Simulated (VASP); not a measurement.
# Re (Im-3m) in VASP: single point with PBEsol

Aim: the single point of Re with PBEsol.

Program: VASP 6.6.1. These are calculated values, not measurements. Logs are shortened: lines on timing, memory, paths and dates and some standing lists are left out, and cuts for length are marked.

**1. The cell of the first run**

Symmetry: Im-3m, No. 229, cubic system. Conventional cell: a = 2.748 Å, b = 2.748 Å, c = 2.748 Å, α = 90.00°, β = 90.00°, γ = 90.00°. Within 3.1 Å of Re (site symmetry m-3m) lie 14 Re at 2.38 to 2.75 Å.

This isn't the form of Re at room conditions, which is hcp.

**2. Single point, PBEsol**

INCAR

```
ALGO = Normal ; EDIFF = 1E-6
ENCUT = 600 ; GGA = PS
GGA_COMPAT = F ; ISIF = 2
ISMEAR = -1 ; LASPH = T
LCHARG = F ; LREAL = F
LWAVE = F ; NBANDS = 10
NELM = 120 ; PREC = Accurate
SIGMA = 0.1
```

KPOINTS

```
k-points
0
Gamma
  20 20 20
```

POSCAR

```
Re
1.0
   -1.3738232337      1.3738232337      1.3738232337
    1.3738232337     -1.3738232337      1.3738232337
    1.3738232337      1.3738232337     -1.3738232337
Re
1
Direct
    0.0000000000      0.0000000000      0.0000000000
```

Potentials or basis: VASP PAW PBE potentials, release 64 (Re).

The run is started by

```console
> cat potpaw_PBE.64/Re/POTCAR > POTCAR
> mpirun -np 1 vasp_std > vasp.out
```

OUTCAR:

```text
EDIFF = 1E-6
   ENCUT = 600
   GGA = PS
   ISIF = 2
   ISMEAR = -1
   LASPH = T
   LREAL = F
   NELM = 120
   PREC = Accurate

 ion  position               nearest neighbor table
   1  0.000  0.000  0.000-

  LATTYP: Found a body centered cubic cell.
 ALAT       =     2.7476464674

  Lattice vectors:

 A1 = (  -1.3738232337,   1.3738232337,   1.3738232337)
 A2 = (   1.3738232337,  -1.3738232337,   1.3738232337)
 A3 = (   1.3738232337,   1.3738232337,  -1.3738232337)

Analysis of symmetry for initial positions (statically):
=====================================================================
 Subroutine PRICEL returns:
 Original cell was already a primitive cell.

 Routine SETGRP: Setting up the symmetry group for a
 body centered cubic supercell.

 Subroutine GETGRP returns: Found 48 space group operations
 (whereof 48 operations were pure point group operations)
 out of a pool of 48 trial point group operations.

The static configuration has the point symmetry O_h .

Analysis of symmetry for dynamics (positions and initial velocities):
=====================================================================
 Subroutine PRICEL returns:
 Original cell was already a primitive cell.

 Routine SETGRP: Setting up the symmetry group for a
 body centered cubic supercell.

 Subroutine GETGRP returns: Found 48 space group operations
 (whereof 48 operations were pure point group operations)
 out of a pool of 48 trial point group operations.

The dynamic configuration has the point symmetry O_h .

 Subroutine INISYM returns: Found 48 space group operations
 (whereof 48 operations are pure point group operations),
 and found     1 'primitive' translations

----------------------------------------------------------------------------------------

                                     Primitive cell

  volume of cell :      10.3718

  direct lattice vectors                    reciprocal lattice vectors
    -1.373823234  1.373823234  1.373823234     0.000000000  0.363947841  0.363947841
     1.373823234 -1.373823234  1.373823234     0.363947841  0.000000000  0.363947841
     1.373823234  1.373823234 -1.373823234     0.363947841  0.363947841  0.000000000

  length of vectors
     2.379531641  2.379531641  2.379531641     0.514699973  0.514699973  0.514699973

  position of ions in fractional coordinates (direct lattice)
     0.000000000  0.000000000  0.000000000

[... 77 lines left out ...]
   EDIFFG = 0.1E-04   stopping-criterion for IOM
   NSW    =      0    number of steps for IOM
   IBRION =     -1    ionic relax: 0-MD 1-quasi-New 2-CG
   NFREE  =      0    steps in history (QN), initial steepest desc. (CG)
   ISIF   =      2    stress and relaxation
   ISYM   =      2    0-nonsym 1-usesym 2-fastsym
   POTIM  = 0.5000    time-step for ionic-motion
   TEBEG  =    0.0;   TEEND  =   0.0 temperature during run
   PSTRESS=    0.0 pullay stress
   NELECT =       7.0000    total number of electrons
   NUPDOWN=      -1.0000    fix difference up-down
   EMIN   =  10.00;   EMAX   =-10.00  energy-range for DOS
   EFERMI =   0.00;   METHOD = LEGACY
   ISMEAR =    -1;   SIGMA  =   0.10  broadening in eV -4-tet -1-fermi 0-gaus
   EFERMI_NEDOS =   21; number of points for ismear=-14 and -15
   IALGO  =     38    algorithm
   IMIX   =      4    mixing-type and parameters
     AMIX     =   0.40;   BMIX     =  1.00
     AMIX_MAG =   1.60;   BMIX_MAG =  1.00
  volume/ion in A,a.u.               =      10.37        69.99
  Fermi-wavevector in a.u.,A,eV,Ry     =   1.436007  2.713660 28.056806  2.062117
  Thomas-Fermi vector in A             =   2.555243
   LORBIT       =      0    0 simple, 1 ext, 2 COOP (PROOUT), +10 PAW based schemes
   GGA     = PS    functional components
   LHFCALC =     F    Hartree Fock is set to
   AEXX    =    0.0000 exact exchange contribution
   IVDW    =     0    specifies the selected vdW correction
   LEPSILON=     F    determine dielectric tensor
   LRPA    =     F    only Hartree local field effects (RPA)
 non-spin polarized calculation
  energy-cutoff  :      600.00
  volume of cell :       10.37
 maximum number of plane-waves:       370
   NGX =  9   NGY =  9   NGZ =  9

 number of electron       7.0000000 magnetization

 Free energy of the ion-electron system (eV)
  ---------------------------------------------------
  ext. energy  EPLUGINS =         0.00000000
  ---------------------------------------------------
  free energy    TOTEN  =       -10.17964145 eV

  energy without entropy =      -10.15917668  energy(sigma->0) =      -10.16940906

 E-fermi :  13.9456     XC(G=0): -15.8083

 val. band max:       13.9404347299   @ k =   0.4000   0.0500   0.0500
 cond. band min:      13.9517008661   @ k =  -0.2500   0.2500   0.1000
 fundamental gap:      0.0112661362
 Fermi energy:        13.9455986725

 k-point     1 :       0.0000    0.0000    0.0000
  band No.  band energies     occupation
      1       0.5332      2.00000
      2       9.6839      2.00000
      3       9.6839      2.00000
      4       9.6839      2.00000
      5      14.9353      0.00010
      6      14.9353      0.00010
      7      30.0235      0.00000
      8      30.0235      0.00000
      9      30.0235      0.00000
     10      48.0459      0.00000
[... 287 lines left out ...]
 k-point    24 :       0.2500    0.1000    0.0000
  band No.  band energies     occupation
      1       4.1972      2.00000
      2       7.1566      2.00000
      3       9.5154      2.00000
      4      13.9158      1.14788
      5      16.1596      0.00000
      6      17.1165      0.00000
      7      30.6993      0.00000
      8      34.5476      0.00000
      9      38.0662      0.00000
     10      42.4758      0.00000

 [... further k-points ...]

------------------------ aborting loop because EDIFF is reached ----------------------------------------

  FORCE on cell =-STRESS in cart. coord.  units (eV):
  Direction    XX          YY          ZZ          XY          YZ          ZX
  --------------------------------------------------------------------------------------
  -------------------------------------------------------------------------------------
  Total       18.7933100     18.7933100     18.7933100      0.0000000      0.0000000     -0.0000000
  in kB     2903.0953346   2903.0953346   2903.0953346      0.0000000      0.0000000     -0.0000000
  external PRESSURE =    2903.0953346 kB  Pullay stress =       0.0000000 kB

 VOLUME and BASIS-vectors are now :
 -----------------------------------------------------------------------------
  energy-cutoff  :      600.00
  volume of cell :       10.37
      direct lattice vectors                 reciprocal lattice vectors
    -1.373823234  1.373823234  1.373823234     0.000000000  0.363947841  0.363947841
     1.373823234 -1.373823234  1.373823234     0.363947841  0.000000000  0.363947841
     1.373823234  1.373823234 -1.373823234     0.363947841  0.363947841  0.000000000

 POSITION                                       TOTAL-FORCE (eV/Angst)
 -----------------------------------------------------------------------------------
      0.00000      0.00000      0.00000         0.000000     -0.000000      0.000000
 -----------------------------------------------------------------------------------
    total drift:                                0.000000      0.000000      0.000000

  FREE ENERGIE OF THE ION-ELECTRON SYSTEM (eV)
  ---------------------------------------------------
  free  energy   TOTEN  =       -10.1796414471 eV

  energy  without entropy=      -10.1591766751  energy(sigma->0) =      -10.16940906
```

OSZICAR:

```text
N       E                     dE             d eps       ncg     rms          rms(c)
DAV:   1     0.129126419810E+02    0.12913E+02   -0.39388E+03  7634   0.962E+02
DAV:   2    -0.101232637171E+02   -0.23036E+02   -0.20741E+02  7814   0.203E+02
DAV:   3    -0.108430562710E+02   -0.71979E+00   -0.68304E+00  8074   0.746E+01
DAV:   4    -0.108479953026E+02   -0.49390E-02   -0.49322E-02  8546   0.322E+00
DAV:   5    -0.108480049568E+02   -0.96542E-05   -0.96524E-05  7746   0.505E-02    0.596E+01
DAV:   6    -0.104158040126E+02    0.43220E+00   -0.83790E-02  8104   0.361E+00    0.351E+01
DAV:   7    -0.101790561252E+02    0.23675E+00   -0.17917E-01  7998   0.514E+00    0.241E-01
DAV:   8    -0.101795779119E+02   -0.52179E-03   -0.13905E-03  7890   0.467E-01    0.382E-01
DAV:   9    -0.101796536770E+02   -0.75765E-04   -0.14841E-04  8032   0.108E-01    0.278E-02
DAV:  10    -0.101796415226E+02    0.12154E-04   -0.64724E-06  6102   0.675E-02    0.308E-03
DAV:  11    -0.101796414471E+02    0.75469E-07   -0.68315E-08  4214   0.400E-03
   1 F= -.10179641E+02 E0= -.10169409E+02  d E =-.204648E-01
```

It took 25 s on 1 thread of Intel Xeon 8481C, shared host; peak memory 0.15 GiB.

What came out:

```yaml
Free_energy: -10.1796 eV
Pressure: 290.3 GPa
Band_gap_on_the_k_mesh: zero (an odd number of electrons rules out a gap without spin polarisation)
```

Levels at points of the mesh, in eV from the Fermi level:
```csv
k point,band 1,band 2,band 3,band 4,band 5,band 6,band 7
"(0.00, 0.00, 0.00)",-13.41,-4.26,-4.26,-4.26,0.99,0.99,16.08
"(0.50, 0.00, 0.00)",-11.15,-7.96,1.26,1.48,2.69,7.91,12.56
"(0.50, 0.50, 0.50)",-11.55,-11.55,6.12,6.12,6.12,11.24,11.24
```

Caveat: the cell stands under pressure; the PAW data sets were made with another functional, which shifts forces and pressure a little; spin-orbit coupling is left out, which moves the levels of the heavy elements.
